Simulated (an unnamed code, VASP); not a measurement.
**Ti2O: VASP beside the unnamed code**

```
Ti O
1.0
     2.95295    0.00000    0.00000
    -1.47648    2.55733    0.00000
     0.00000    0.00000    4.72373
Ti O
2 1
Direct
  0.66667 0.33333 0.26267
  0.33333 0.66667 0.73733
  0.00000 0.00000 0.00000
```

Alike in both runs: task single point; functional PBEsol; k mesh 24 × 24 × 12; occupations gaussian, width 0.1 eV; no spin polarisation.

|  | VASP | unnamed code |
| --- | --- | --- |
| version | VASP 6.6.1 | unnamed code |
| potentials or method | VASP PAW PBE potentials, release 64 (Ti_sv, O) | scalar-relativistic, plane waves, PAW |
| plane-wave cutoff (eV) | 520 | 420 |
| valence electrons in the cell | 30 | 30 |

```csv
,VASP,unnamed code,unnamed code less VASP
gap on the k mesh at the Fermi level (eV),none,none,-
pressure (GPa),0.4,0.0,-0.37
rms of the force components (eV/Å),0.026,0.003,-0.0224
```

VASP's potentials were made for PBE, not for PBEsol. Atom by atom the forces differ by 0.022 eV/Å (rms over components). A gap of «none» marks a metal or a gap that the smearing closes. The functional is the same, so the differences come from potentials, cutoffs and numerics.

How long it took:

- unnamed code: 28 s of wall time on 1 thread of an Arm Neoverse V2, started by `dft run input.yaml --threads 1 --pin off --max-ram 2560MiB --backend cpu --events-out ev --progress --plain --runs-dir out`.

Each run was timed once on a host shared with other jobs, which can slow it. A time includes anything else that the run computed. The unnamed code was a development build.
